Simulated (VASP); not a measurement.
# CoCl2O2 (C2/m) in VASP: notebook

The runs below take CoCl2O2 through single point, with PBE.

Everything below comes from runs of VASP 6.6.1. Logs are shortened: lines on timing, memory, paths and dates and some standing lists are left out, and cuts for length are marked.

### 1 The cell of the first run

It takes space group C2/m (No. 12, monoclinic). Conventional cell: a = 7.162 Å, b = 7.854 Å, c = 3.483 Å, α = 90.00°, β = 96.93°, γ = 90.00°. Within 2.2 Å of Co (site symmetry 2/m) lie 2 O at 1.63 Å. Cl (site symmetry m) has 2 Co at 2.38 to 2.45 Å and 4 O at 2.88 to 2.94 Å within 3.1 Å. Within 2.2 Å of O (site symmetry 2) lie 1 Co at 1.63 Å.

### 2 Single point, PBE, collinear spin, ferromagnetic start

The input, INCAR:

```
ALGO     = Normal         # electronic algorithm
EDIFF    = 1E-7           # SCF threshold, eV
ENCUT    = 520            # plane-wave cutoff, eV
GGA      = PE             # functional
ISIF     = 2              # what is computed and relaxed
ISMEAR   = -1             # smearing method
ISPIN    = 2              # spin polarisation
LASPH    = T              # aspherical terms in the spheres
LCHARG   = F              # write CHGCAR
LMAXMIX  = 4              # l up to which the mixer works
LORBIT   = 11             # projections on sites
LREAL    = F              # projectors in reciprocal space
LWAVE    = F              # write WAVECAR
MAGMOM   = 2 0 0 0 0      # initial moments
NBANDS   = 30             # bands
NELM     = 150            # most SCF steps
PREC     = Accurate       # precision mode
SIGMA    = 0.05           # smearing width, eV
```

The input, KPOINTS:

```
k-points
0
Gamma
  4 4 7
```

The input, POSCAR:

```
CoCl2O2
1.0
    3.5808710000     -3.9269530000      0.0000000000
    3.5808710000      3.9269530000      0.0000000000
   -0.4203970000      0.0000000000      3.4576140000
Co Cl O
1 2 2
Direct
    0.0000000000      0.0000000000      0.0000000000
    0.7655230000      0.7655230000      0.4279410000
    0.2344770000      0.2344770000      0.5720590000
    0.7918370000      0.2081630000      0.0000000000
    0.2081630000      0.7918370000      0.0000000000
```

Potentials or basis: VASP PAW PBE potentials, release 64 (Co, Cl, O).

The run is started by

```console
$ cat potpaw_PBE.64/Co/POTCAR potpaw_PBE.64/Cl/POTCAR potpaw_PBE.64/O/POTCAR > POTCAR
$ mpirun -np 1 vasp_std > vasp.out
```

OUTCAR:

```text
EDIFF = 1E-7
   ENCUT = 520
   GGA = PE
   ISIF = 2
   ISMEAR = -1
   ISPIN = 2
   LASPH = T
   LORBIT = 11
   LREAL = F
   NELM = 150
   PREC = Accurate

 ion  position               nearest neighbor table
   1  0.000  0.000  0.000-   4 1.63   5 1.63   2 2.38   3 2.38   3 2.45   2 2.45
   2  0.766  0.766  0.428-   1 2.38   1 2.45
   3  0.234  0.234  0.572-   1 2.38   1 2.45
   4  0.792  0.208  0.000-   1 1.63
   5  0.208  0.792  0.000-   1 1.63

  LATTYP: Found a base centered monoclinic cell.
 ALAT       =     7.1617420000
 B/A-ratio  =     1.0966474358
 C/A-ratio  =     0.4863449989
 COS(beta)  =    -0.1206970018

  Lattice vectors:

 A1 = (   3.5808710000,  -3.9269530000,   0.0000000000)
 A2 = (   3.5808710000,   3.9269530000,   0.0000000000)
 A3 = (  -0.4203970000,   0.0000000000,   3.4576140000)

Analysis of symmetry for initial positions (statically):
=====================================================================
 Subroutine PRICEL returns:
 Original cell was already a primitive cell.

 Routine SETGRP: Setting up the symmetry group for a
 base centered monoclinic supercell.

 Subroutine GETGRP returns: Found  4 space group operations
 (whereof  4 operations were pure point group operations)
 out of a pool of  4 trial point group operations.

The static configuration has the point symmetry C_2h.

Analysis of symmetry for dynamics (positions and initial velocities):
=====================================================================
 Subroutine PRICEL returns:
 Original cell was already a primitive cell.

 Routine SETGRP: Setting up the symmetry group for a
 base centered monoclinic supercell.

 Subroutine GETGRP returns: Found  4 space group operations
 (whereof  4 operations were pure point group operations)
 out of a pool of  4 trial point group operations.

The dynamic configuration has the point symmetry C_2h.

Analysis of structural, dynamic, and magnetic symmetry:
=====================================================================
 Subroutine PRICEL returns:
 Original cell was already a primitive cell.

 Routine SETGRP: Setting up the symmetry group for a
 base centered monoclinic supercell.

 Subroutine GETGRP returns: Found  4 space group operations
 (whereof  4 operations were pure point group operations)
 out of a pool of  4 trial point group operations.

The overall configuration has the point symmetry C_2h.

 Subroutine INISYM returns: Found  4 space group operations
 (whereof  4 operations are pure point group operations),
 and found     1 'primitive' translations

----------------------------------------------------------------------------------------

                                     Primitive cell

  volume of cell :      97.2413

  direct lattice vectors                    reciprocal lattice vectors
     3.580871000 -3.926953000  0.000000000     0.139630833 -0.127325181  0.016977136
     3.580871000  3.926953000  0.000000000     0.139630833  0.127325181  0.016977136
    -0.420397000  0.000000000  3.457614000     0.000000000  0.000000000  0.289216784

  length of vectors
     5.314470527  5.314470527  3.483077405     0.189727948  0.189727948  0.289216784

  position of ions in fractional coordinates (direct lattice)
     0.000000000  0.000000000  0.000000000
     0.765523000  0.765523000  0.427941000
     0.234477000  0.234477000  0.572059000
     0.791837000  0.208163000  0.000000000
     0.208163000  0.791837000  0.000000000

  ion indices of the primitive-cell ions
   primitive index   ion index
                 1           1
                 2           2
                 3           3
                 4           4
                 5           5

----------------------------------------------------------------------------------------

 KPOINTS: k-points

Automatic generation of k-mesh.
 Grid dimensions read from file:
 generate k-points for:    4    4    7

 Generating k-lattice:

  Cartesian coordinates                     Fractional coordinates (reciprocal lattice)
     0.034907708 -0.031831295  0.004244284     0.250000000  0.000000000  0.000000000
     0.034907708  0.031831295  0.004244284     0.000000000  0.250000000  0.000000000
     0.000000000  0.000000000  0.041316683     0.000000000  0.000000000  0.142857143

  Length of vectors
     0.047431987  0.047431987  0.041316683

  Shift w.r.t. Gamma in fractional coordinates (k-lattice)
     0.000000000  0.000000000  0.000000000

 Subroutine IBZKPT returns following result:
 ===========================================

 Found     37 irreducible k-points:

 Following reciprocal coordinates:
            Coordinates               Weight
  0.000000  0.000000  0.000000      1.000000
  0.250000  0.000000 -0.000000      4.000000
  0.500000  0.000000 -0.000000      2.000000
  0.250000  0.250000 -0.000000      2.000000
  0.500000  0.250000 -0.000000      4.000000
 -0.250000  0.250000  0.000000      2.000000
[... 16 lines left out ...]
  0.500000  0.250000  0.285714      4.000000
 -0.250000  0.250000  0.285714      4.000000
 [... further k-points ...]
   k-points           NKPTS =     37   k-points in BZ     NKDIM =     37   number of bands    NBANDS=     30
   number of dos      NEDOS =    301   number of ions     NIONS =      5
   total plane-waves  NPLWV =  44800
   dimension x,y,z NGX =    40 NGY =   40 NGZ =   28
   dimension x,y,z NGXF=    80 NGYF=   80 NGZF=   56
   ions per type =               1   2   2
   NGX,Y,Z   is equivalent  to a cutoff of  12.51, 12.51, 13.36 a.u.
   NGXF,Y,Z  is equivalent  to a cutoff of  25.03, 25.03, 26.73 a.u.
 SYSTEM =  unknown system
   PREC   = accura    normal or accurate (medium, high low for compatibility)
   ISTART =      0    job   : 0-new  1-cont  2-samecut
   ICHARG =      2    charge: 1-file 2-atom 10-const
   ISPIN  =      2    spin polarized calculation?
   LNONCOLLINEAR =      F non collinear calculations
   LSORBIT =      F    spin-orbit coupling
   LASPH  =      T    aspherical Exc in radial PAW
   ENCUT  =  520.0 eV  38.22 Ry    6.18 a.u.   9.88  9.88  6.48*2*pi/ulx,y,z
   NELM   =    150;   NELMIN=  2; NELMDL= -5     # of ELM steps
   EDIFF  = 0.1E-06   stopping-criterion for ELM
   LREAL  =      F    real-space projection
   EDIFFG = 0.1E-05   stopping-criterion for IOM
   NSW    =      0    number of steps for IOM
   IBRION =     -1    ionic relax: 0-MD 1-quasi-New 2-CG
   NFREE  =      0    steps in history (QN), initial steepest desc. (CG)
   ISIF   =      2    stress and relaxation
   ISYM   =      2    0-nonsym 1-usesym 2-fastsym
   POTIM  = 0.5000    time-step for ionic-motion
   TEBEG  =    0.0;   TEEND  =   0.0 temperature during run
   PSTRESS=    0.0 pullay stress
   NELECT =      35.0000    total number of electrons
   NUPDOWN=      -1.0000    fix difference up-down
   EMIN   =  10.00;   EMAX   =-10.00  energy-range for DOS
   EFERMI =   0.00;   METHOD = LEGACY
   ISMEAR =    -1;   SIGMA  =   0.05  broadening in eV -4-tet -1-fermi 0-gaus
   EFERMI_NEDOS =   21; number of points for ismear=-14 and -15
   IALGO  =     38    algorithm
   IMIX   =      4    mixing-type and parameters
     AMIX     =   0.40;   BMIX     =  1.00
     AMIX_MAG =   1.60;   BMIX_MAG =  1.00
  volume/ion in A,a.u.               =      19.45       131.24
  Fermi-wavevector in a.u.,A,eV,Ry     =   1.164521  2.200625 18.450976  1.356108
  Thomas-Fermi vector in A             =   2.301058
   LORBIT       =     11    0 simple, 1 ext, 2 COOP (PROOUT), +10 PAW based schemes
   GGA     = PE    functional components
   LHFCALC =     F    Hartree Fock is set to
   AEXX    =    0.0000 exact exchange contribution
   IVDW    =     0    specifies the selected vdW correction
   LEPSILON=     F    determine dielectric tensor
   LRPA    =     F    only Hartree local field effects (RPA)
 spin polarized calculation
  energy-cutoff  :      520.00
  volume of cell :       97.24
 maximum number of plane-waves:      2636
   NGX = 19   NGY = 19   NGZ = 13

 number of electron      34.9999992 magnetization       0.9996648

 Free energy of the ion-electron system (eV)
  ---------------------------------------------------
  ext. energy  EPLUGINS =         0.00000000
  ---------------------------------------------------
  free energy    TOTEN  =       -20.63160879 eV

  energy without entropy =      -20.59071591  energy(sigma->0) =      -20.61116235

 E-fermi :  -0.0346     XC(G=0):  -8.5871

 val. band max:       -0.0418123685   @ k =   0.5000   0.5000   0.1429
 cond. band min:      -0.0315746001   @ k =   0.2500   0.0000   0.4286
 fundamental gap:      0.0102377684
 Fermi energy:        -0.0346423289

 spin component 1

 k-point     1 :       0.0000    0.0000    0.0000
  band No.  band energies     occupation
      1     -17.9357      1.00000
      2     -16.9969      1.00000
      3     -14.2384      1.00000
      4     -13.9280      1.00000
      5      -5.3420      1.00000
      6      -5.0803      1.00000
[... 21 lines left out ...]
     28      13.3035      0.00000
     29      14.0414      0.00000

 k-point     2 :       0.2500    0.0000   -0.0000
  band No.  band energies     occupation
      1     -17.9150      1.00000
      2     -17.0118      1.00000
      3     -14.2285      1.00000
      4     -13.9673      1.00000
      5      -5.3642      1.00000
      6      -4.9885      1.00000
[... 696 lines left out ...]
 k-point    24 :      -0.2500    0.2500    0.2857
  band No.  band energies     occupation
      1     -17.8172      1.00000
      2     -16.9788      1.00000
      3     -14.0955      1.00000
      4     -13.8553      1.00000
      5      -5.3746      1.00000
      6      -4.8919      1.00000
[... 21 lines left out ...]
     28      11.7956      0.00000
     29      12.3954      0.00000

 [... further k-points ...]

 spin component 2

 k-point     1 :       0.0000    0.0000    0.0000
  band No.  band energies     occupation
      1     -17.8980      1.00000
      2     -16.9740      1.00000
      3     -14.1546      1.00000
      4     -13.8474      1.00000
      5      -5.1148      1.00000
      6      -4.7135      1.00000
[... 21 lines left out ...]
     28      13.3216      0.00000
     29      14.0524      0.00000

 k-point     2 :       0.2500    0.0000   -0.0000
  band No.  band energies     occupation
      1     -17.8773      1.00000
      2     -16.9888      1.00000
      3     -14.1447      1.00000
      4     -13.8870      1.00000
      5      -5.1170      1.00000
      6      -4.5987      1.00000
[... 696 lines left out ...]
 k-point    24 :      -0.2500    0.2500    0.2857
  band No.  band energies     occupation
      1     -17.7792      1.00000
      2     -16.9559      1.00000
      3     -14.0136      1.00000
      4     -13.7692      1.00000
      5      -5.1056      1.00000
      6      -4.4482      1.00000
[... 21 lines left out ...]
     28      11.8943      0.00000
     29      12.4431      0.00000

 [... further k-points ...]

 [bands above 29 left out]

------------------------ aborting loop because EDIFF is reached ----------------------------------------

  FORCE on cell =-STRESS in cart. coord.  units (eV):
  Direction    XX          YY          ZZ          XY          YZ          ZX
  --------------------------------------------------------------------------------------
  -------------------------------------------------------------------------------------
  Total       -0.7108576     -1.3516639     -0.7420284      0.0000000      0.0000000     -0.1564873
  in kB      -11.7123028    -22.2704208    -12.2258832      0.0000000      0.0000000     -2.5783311
  external PRESSURE =     -15.4028689 kB  Pullay stress =       0.0000000 kB

 VOLUME and BASIS-vectors are now :
 -----------------------------------------------------------------------------
  energy-cutoff  :      520.00
  volume of cell :       97.24
      direct lattice vectors                 reciprocal lattice vectors
     3.580871000 -3.926953000  0.000000000     0.139630833 -0.127325181  0.016977136
     3.580871000  3.926953000  0.000000000     0.139630833  0.127325181  0.016977136
    -0.420397000  0.000000000  3.457614000     0.000000000  0.000000000  0.289216784

 POSITION                                       TOTAL-FORCE (eV/Angst)
 -----------------------------------------------------------------------------------
      0.00000      0.00000      0.00000        -0.000000      0.000000      0.000000
      5.30257      0.00000      1.47965         0.284908      0.000000      0.104551
      1.43877      0.00000      1.97796        -0.284908      0.000000     -0.104551
      3.58087     -2.29206      0.00000        -0.000000     -0.517847      0.000000
      3.58087      2.29206      0.00000        -0.000000      0.517847      0.000000
 -----------------------------------------------------------------------------------
    total drift:                                0.000000      0.000000     -0.000000

  FREE ENERGIE OF THE ION-ELECTRON SYSTEM (eV)
  ---------------------------------------------------
  free  energy   TOTEN  =       -20.6316087857 eV

  energy  without entropy=      -20.5907159083  energy(sigma->0) =      -20.61116235

 total charge

# of ion       s       p       d       tot
------------------------------------------
    1        0.463   0.839   7.194   8.495
    2        1.619   3.402   0.000   5.020
    3        1.619   3.402   0.000   5.020
    4        1.617   3.191   0.000   4.809
    5        1.617   3.191   0.000   4.809
--------------------------------------------------
tot          6.935  14.025   7.194  28.153

 magnetization (x)

# of ion       s       p       d       tot
------------------------------------------
    1        0.000   0.002   0.798   0.800
    2        0.003   0.053   0.000   0.056
    3        0.003   0.053   0.000   0.056
    4        0.000   0.010   0.000   0.010
    5        0.000   0.010   0.000   0.010
--------------------------------------------------
tot          0.008   0.126   0.798   0.933
```

Wall time 2.4 min (1 thread of AMD EPYC 9R45 (Zen 5), shared host); peak memory 0.3 GiB.

Results:

| Property | Result |
| --- | --- |
| Free energy | -20.6316 eV |
| Pressure | -1.5 GPa |
| Largest force | 0.518 eV/Å |
| Band gap on the k mesh | zero (filled and empty bands overlap) |
| Net moment | 1.00 μB per cell |
| Site moments | Co +0.80; Cl +0.06; O +0.01 μB |
| Valence electrons inside the program's atomic spheres | Co 8.49; Cl 5.02; O 4.81 |

Forces in eV/Å, atoms in the order of the input:
```
Co   0.000  0.000  0.000
Cl   0.285  0.000  0.105
Cl  -0.285  0.000 -0.105
O    0.000 -0.518  0.000
O    0.000  0.518  0.000
```

Stress tensor (GPa, compression positive):
```
-1.17  0.00 -0.26
 0.00 -2.23  0.00
-0.26  0.00 -1.22
```

Levels at points of the mesh, in eV from the Fermi level:
Spin up:
```csv
k point,band 16,band 17,band 18,band 19,band 20,band 21
"(0.00, 0.00, 0.00)",-0.65,-0.60,0.17,0.21,0.35,1.93
"(0.50, 0.00, 0.00)",-0.77,-0.67,0.06,0.16,0.31,1.78
"(0.50, 0.50, 0.00)",-0.80,-0.77,0.13,0.17,0.18,1.21
```
Spin down:
```tsv
k point	band 14	band 15	band 16	band 17	band 18	band 19	band 20	band 21
(0.00, 0.00, 0.00)	-1.17	-0.66	-0.60	-0.51	0.59	0.67	0.96	2.25
(0.50, 0.00, 0.00)	-1.47	-0.97	-0.71	-0.60	0.50	0.61	0.98	2.11
(0.50, 0.50, 0.00)	-1.46	-1.13	-0.76	-0.69	0.57	0.63	0.92	1.56
```

Caveat: a cell with one magnetic atom can't hold antiferromagnetic order, which such compounds often take; semilocal functionals often make such compounds metallic where correlation or magnetic order opens a gap, which also shifts bond lengths.

(Continued in part 2 of 2.)
